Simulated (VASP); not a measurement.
# AlN (P6_3mc) in VASP: single point with PBE

Aim: the single point of AlN with PBE.

All numbers are computed with VASP 6.6.1; they aren't measurements. Logs are shortened: lines on timing, memory, paths and dates and some standing lists are left out, and cuts for length are marked.

**Measured values to compare with.**

“Self-assembly of well-separated AlN nanowires directly on sputtered metallic TiN films”, 2019, arxiv:1910.07391 quotes, for a bulk crystal of AlN at 10 K: band gap 6.034 eV (an exciton energy, a little under the gap).

The results are compared with them further down.

## Step 1: The cell of the first run

It takes space group P6_3mc (No. 186, hexagonal). The conventional cell has a = 3.130 Å, b = 3.130 Å, c = 5.018 Å, α = 90.00°, β = 90.00°, γ = 120.00°. Al (site symmetry 3m) has 4 N at 1.90 to 1.91 Å within 2.5 Å. Within 2.5 Å of N (site symmetry 3m) lie 4 Al at 1.90 to 1.91 Å.

## Step 2: Single point, PBE

INCAR reads:

```
SYSTEM = AlN
ALGO = Normal ; EDIFF = 1E-6
ENCUT = 600 ; GGA = PE
GGA_COMPAT = .FALSE. ; ISIF = 2
ISMEAR = 0 ; LASPH = .TRUE.
LCHARG = .FALSE. ; LREAL = .FALSE.
LWAVE = .FALSE. ; NBANDS = 16
NELM = 120 ; PREC = Accurate
SIGMA = 0.02
```

KPOINTS reads:

```
k-points
0
G
  12 12 6
  0 0 0
```

POSCAR reads:

```
AlN
1.0
    3.1301892630      0.0000000000      0.0000000000
   -1.5650946315      2.7108234204      0.0000000000
    0.0000000000      0.0000000000      5.0180297015
Al N
2 2
Direct
    0.3333333333      0.6666666667      0.0017380162
    0.6666666667      0.3333333333      0.5017380162
    0.3333333333      0.6666666667      0.3832619738
    0.6666666667      0.3333333333      0.8832619738
```

Potentials or basis: VASP PAW PBE potentials, release 64 (Al, N).

The run is started by

```bash
$ cat potpaw_PBE.64/Al/POTCAR potpaw_PBE.64/N/POTCAR > POTCAR
$ mpirun -np 1 vasp_std > vasp.out
```

OUTCAR:

```text
SYSTEM = AlN
   EDIFF = 1E-6
   ENCUT = 600
   GGA = PE
   ISIF = 2
   ISMEAR = 0
   LASPH = .TRUE.
   LREAL = .FALSE.
   NELM = 120
   PREC = Accurate

 ion  position               nearest neighbor table
   1  0.333  0.667  0.002-   4 1.90   4 1.90   4 1.90   3 1.91   2 3.09   2 3.09   2 3.09   2 3.09
                             2 3.09   2 3.09
   2  0.667  0.333  0.502-   3 1.90   3 1.90   3 1.90   4 1.91   1 3.09   1 3.09   1 3.09   1 3.09
                             1 3.09   1 3.09
   3  0.333  0.667  0.383-   2 1.90   2 1.90   2 1.90   1 1.91
   4  0.667  0.333  0.883-   1 1.90   1 1.90   1 1.90   2 1.91

  LATTYP: Found a hexagonal cell.
 ALAT       =     3.1301892630
 C/A-ratio  =     1.6031074417

  Lattice vectors:

 A1 = (   3.1301892630,   0.0000000000,   0.0000000000)
 A2 = (  -1.5650946315,   2.7108234204,   0.0000000000)
 A3 = (   0.0000000000,   0.0000000000,   5.0180297015)

Analysis of symmetry for initial positions (statically):
=====================================================================
 Subroutine PRICEL returns:
 Original cell was already a primitive cell.

 Routine SETGRP: Setting up the symmetry group for a
 hexagonal supercell.

 Subroutine GETGRP returns: Found 12 space group operations
 (whereof  6 operations were pure point group operations)
 out of a pool of 24 trial point group operations.

The static configuration has the point symmetry C_3v.
 The point group associated with its full space group is C_6v.

Analysis of symmetry for dynamics (positions and initial velocities):
=====================================================================
 Subroutine PRICEL returns:
 Original cell was already a primitive cell.

 Routine SETGRP: Setting up the symmetry group for a
 hexagonal supercell.

 Subroutine GETGRP returns: Found 12 space group operations
 (whereof  6 operations were pure point group operations)
 out of a pool of 24 trial point group operations.

The dynamic configuration has the point symmetry C_3v.
 The point group associated with its full space group is C_6v.

 Subroutine INISYM returns: Found 12 space group operations
 (whereof  6 operations are pure point group operations),
 and found     1 'primitive' translations

----------------------------------------------------------------------------------------

                                     Primitive cell

  volume of cell :      42.5799

  direct lattice vectors                    reciprocal lattice vectors
     3.130189263  0.000000000  0.000000000     0.319469500  0.184445802  0.000000000
[... 96 lines left out ...]
   ISIF   =      2    stress and relaxation
   ISYM   =      2    0-nonsym 1-usesym 2-fastsym
   POTIM  = 0.5000    time-step for ionic-motion
   TEBEG  =    0.0;   TEEND  =   0.0 temperature during run
   PSTRESS=    0.0 pullay stress
   NELECT =      16.0000    total number of electrons
   NUPDOWN=      -1.0000    fix difference up-down
   EMIN   =  10.00;   EMAX   =-10.00  energy-range for DOS
   EFERMI =   0.00;   METHOD = LEGACY
   ISMEAR =     0;   SIGMA  =   0.02  broadening in eV -4-tet -1-fermi 0-gaus
   EFERMI_NEDOS =   21; number of points for ismear=-14 and -15
   IALGO  =     38    algorithm
   IMIX   =      4    mixing-type and parameters
     AMIX     =   0.40;   BMIX     =  1.00
     AMIX_MAG =   1.60;   BMIX_MAG =  1.00
  volume/ion in A,a.u.               =      10.64        71.84
  Fermi-wavevector in a.u.,A,eV,Ry     =   1.181353  2.232434 18.988232  1.395596
  Thomas-Fermi vector in A             =   2.317628
   LORBIT       =      0    0 simple, 1 ext, 2 COOP (PROOUT), +10 PAW based schemes
   GGA     = PE    functional components
   LHFCALC =     F    Hartree Fock is set to
   AEXX    =    0.0000 exact exchange contribution
   IVDW    =     0    specifies the selected vdW correction
   LEPSILON=     F    determine dielectric tensor
   LRPA    =     F    only Hartree local field effects (RPA)
 non-spin polarized calculation
 Gauss-broadening in eV      SIGMA  =   0.02
  energy-cutoff  :      600.00
  volume of cell :       42.58
 maximum number of plane-waves:      1448
 NGX is ok and might be reduce to    28

 number of electron      16.0000000 magnetization

 Free energy of the ion-electron system (eV)
  ---------------------------------------------------
  ext. energy  EPLUGINS =         0.00000000
  ---------------------------------------------------
  free energy    TOTEN  =       -29.78353635 eV

  energy without entropy =      -29.78353635  energy(sigma->0) =      -29.78353635

 E-fermi :   6.1333     XC(G=0): -10.8271

 val. band max:        5.9640019000   @ k =   0.0000   0.0000   0.0000
 cond. band min:      10.0077955441   @ k =   0.0000   0.0000   0.0000
 fundamental gap:      4.0437936441
 Fermi energy:         6.1333270763

 k-point     1 :       0.0000    0.0000    0.0000
  band No.  band energies     occupation
      1      -9.1040      2.00000
      2      -7.0214      2.00000
      3       0.0583      2.00000
      4       5.1189      2.00000
      5       5.1189      2.00000
      6       5.7616      2.00000
[... 433 lines left out ...]
      3       1.1232      2.00000
      4       2.0698      2.00000
      5       2.6715      2.00000
      6       4.2241      2.00000
[... 8 lines left out ...]
     15      18.1877      0.00000
     16      20.0826      0.00000

 [... further k-points ...]

------------------------ aborting loop because EDIFF is reached ----------------------------------------

  FORCE on cell =-STRESS in cart. coord.  units (eV):
  Direction    XX          YY          ZZ          XY          YZ          ZX
  --------------------------------------------------------------------------------------
  -------------------------------------------------------------------------------------
  Total       -0.1043616     -0.1043616     -0.0878440      0.0000000     -0.0000000      0.0000000
  in kB       -3.9268665     -3.9268665     -3.3053523      0.0000000     -0.0000000      0.0000000
  external PRESSURE =      -3.7196951 kB  Pullay stress =       0.0000000 kB

 VOLUME and BASIS-vectors are now :
 -----------------------------------------------------------------------------
  energy-cutoff  :      600.00
  volume of cell :       42.58
      direct lattice vectors                 reciprocal lattice vectors
     3.130189263  0.000000000  0.000000000     0.319469500  0.184445802  0.000000000
    -1.565094632  2.710823420  0.000000000     0.000000000  0.368891604  0.000000000
     0.000000000  0.000000000  5.018029701     0.000000000  0.000000000  0.199281403

 POSITION                                       TOTAL-FORCE (eV/Angst)
 -----------------------------------------------------------------------------------
     -0.00000      1.80722      0.00872         0.000000      0.000000     -0.000211
      1.56509      0.90361      2.51774         0.000000     -0.000000     -0.000211
     -0.00000      1.80722      1.92322         0.000000      0.000000      0.000211
      1.56509      0.90361      4.43223        -0.000000     -0.000000      0.000211
 -----------------------------------------------------------------------------------
    total drift:                               -0.000000      0.000000      0.000697

  FREE ENERGIE OF THE ION-ELECTRON SYSTEM (eV)
  ---------------------------------------------------
  free  energy   TOTEN  =       -29.7835363508 eV

  energy  without entropy=      -29.7835363508  energy(sigma->0) =      -29.78353635
```

OSZICAR:

```text
N       E                     dE             d eps       ncg     rms          rms(c)
DAV:   1     0.484111142447E+02    0.48411E+02   -0.78881E+03  2432   0.100E+03
DAV:   2    -0.303532050912E+02   -0.78764E+02   -0.71099E+02  3448   0.206E+02
DAV:   3    -0.344344502606E+02   -0.40812E+01   -0.40674E+01  3088   0.498E+01
DAV:   4    -0.344601686819E+02   -0.25718E-01   -0.25717E-01  2968   0.425E+00
DAV:   5    -0.344605054390E+02   -0.33676E-03   -0.33675E-03  3120   0.485E-01    0.120E+01
DAV:   6    -0.297642381719E+02    0.46963E+01   -0.10668E+01  3032   0.248E+01    0.408E+00
DAV:   7    -0.297954175093E+02   -0.31179E-01   -0.70250E-01  2640   0.594E+00    0.290E+00
DAV:   8    -0.297882597830E+02    0.71577E-02   -0.62717E-02  2760   0.245E+00    0.602E-01
DAV:   9    -0.297829953645E+02    0.52644E-02   -0.12068E-02  3280   0.837E-01    0.251E-01
DAV:  10    -0.297836451944E+02   -0.64983E-03   -0.25357E-03  2704   0.321E-01    0.144E-01
DAV:  11    -0.297835327164E+02    0.11248E-03   -0.24608E-04  2872   0.126E-01    0.339E-02
DAV:  12    -0.297835364197E+02   -0.37032E-05   -0.14909E-05  2744   0.301E-02    0.794E-03
DAV:  13    -0.297835363508E+02    0.68839E-07   -0.57368E-06  2840   0.196E-02
   1 F= -.29783536E+02 E0= -.29783536E+02  d E =-.970023E-36
```

Wall time 43 s (1 thread of Intel Xeon (Emerald Rapids), shared host); peak memory 0.2 GiB.

What came out:

| Quantity | Value |
| --- | --- |
| Free energy | -29.7835 eV |
| Pressure | -0.4 GPa |
| Band gap on the k mesh | 4.04 eV |

Levels at points of the mesh, in eV from the valence-band top:
| k point | band 4 | band 5 | band 6 | band 7 | band 8 | band 9 | band 10 | band 11 | band 12 | band 13 |
| --- | --- | --- | --- | --- | --- | --- | --- | --- | --- | --- |
| (0.00, 0.00, 0.00) | -0.85 | -0.85 | -0.20 | -0.20 | 0.00 | 4.04 | 6.51 | 10.46 | 11.03 | 11.03 |
| (0.50, 0.00, 0.00) | -4.12 | -3.29 | -2.05 | -1.74 | -0.68 | 5.76 | 5.76 | 8.02 | 10.14 | 10.81 |
| (0.00, 0.00, 0.50) | -3.30 | -0.53 | -0.53 | -0.53 | -0.53 | 6.31 | 6.31 | 10.17 | 10.17 | 11.34 |
| (0.50, 0.00, 0.50) | -5.52 | -1.44 | -1.44 | -1.35 | -1.35 | 5.25 | 5.25 | 9.14 | 9.14 | 11.60 |

## Step 3: How close it comes

Step 2. Against the measured gap of AlN, 6.034 eV (an exciton energy, a little under the gap; 10 K; quoted in “Self-assembly of well-separated AlN nanowires directly on sputtered metallic TiN films”, 2019, arxiv:1910.07391), the calculated 4.04 eV is off by -1.99 eV. 2 values of this kind are on record (6.034 to 6.0343 eV); this one was drawn at random. The value is that of PBE on a finite k mesh, which can miss the band edges, without temperature or zero-point motion. Semilocal functionals fall short of measured gaps as a rule.
